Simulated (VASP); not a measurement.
Here is a VASP 6.6.1 calculation.

The input INCAR:

```
  PREC = Accurate
  ENCUT = 500
  EDIFF = 1E-6
  ISMEAR = 1
  SIGMA = 0.1
  LREAL = F
  LASPH = T
  NELM = 200
  ALGO = Normal
  ISIF = 2
  LWAVE = F
  LCHARG = F
  NBANDS = 16
  GGA_COMPAT = F
  LMAXMIX = 6
```

File KPOINTS:

```
regular mesh
0
Gamma
  7 7 7
```

The input POSCAR:

```
ThAs
1.0
    0.0000000000      2.9860000000      2.9860000000
    2.9860000000      0.0000000000      2.9860000000
    2.9860000000      2.9860000000      0.0000000000
Th As
1 1
Direct
    0.0000000000      0.0000000000      0.0000000000
    0.5000000000      0.5000000000      0.5000000000
```

Potentials or basis: VASP PAW LDA potentials, release 64 (Th, As).

The run is started by

```console
$ cat potpaw_LDA.64/Th/POTCAR potpaw_LDA.64/As/POTCAR > POTCAR
$ mpirun -np 1 vasp_std > vasp.out
```

Problem. What does it give for the pressure?

Solution. -2.8 GPa.

Problem. Estimate the band gap on the k mesh.

Solution. Zero (an odd number of electrons rules out a gap without spin polarisation).

Caveat: spin-orbit coupling is left out, which moves the levels of the heavy elements; an odd number of electrons without spin polarisation forces a metal; a magnetic or distorted state may lie lower.

Run time: the LDA single point behind this (2 atoms in its input) took 26 s (wall time) on one MPI rank of Intel Xeon 8259CL. The host was shared, so the time is rough.
